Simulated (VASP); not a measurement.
Ca3SnPb, 5 atoms in the cell. The structure is cubic, space group Pm-3m (No. 221). Conventional cell: a = 5.188 Å, b = 5.188 Å, c = 5.188 Å, α = 90.00°, β = 90.00°, γ = 90.00°. Within 3.4 Å of Pb (site symmetry m-3m) lie 6 Ca at 2.59 Å. Within 4.8 Å of Sn (site symmetry m-3m) lie 12 Ca at 3.67 Å and 8 Pb at 4.49 Å. Within 3.4 Å of Ca (site symmetry 4/mmm) lie 2 Pb at 2.59 Å. 

- Program: VASP 6.6.1
- Task: single point
- Functional: PBE
- Potentials or basis: VASP PAW PBE potentials, release 64 (Pb_d, Sn_d, Ca_sv)
- Cutoff: 500 eV
- k mesh: 7 × 7 × 7
- Occupations: fermi-dirac, width 0.1 eV
- Spin: no spin polarisation
- Dipole correction: no
- Further INCAR settings: ALGO = Normal; EDIFF = 1e-06; NBANDS = 37

Potentials or basis: VASP PAW PBE potentials, release 64 (Pb_d, Sn_d, Ca_sv).

Command:

```sh
$ cat potpaw_PBE.64/Pb_d/POTCAR potpaw_PBE.64/Sn_d/POTCAR potpaw_PBE.64/Ca_sv/POTCAR > POTCAR
$ mpirun -np 1 vasp_std > vasp.out
```

Hardware: 1 thread of Intel Xeon 8481C, on a shared host.

Task: How long does it take, and how much memory?

Result: It took 90 s on 1 thread of Intel Xeon 8481C (shared host), peak memory 0.3 GiB. Counts: scf iterations 14, k points 20.
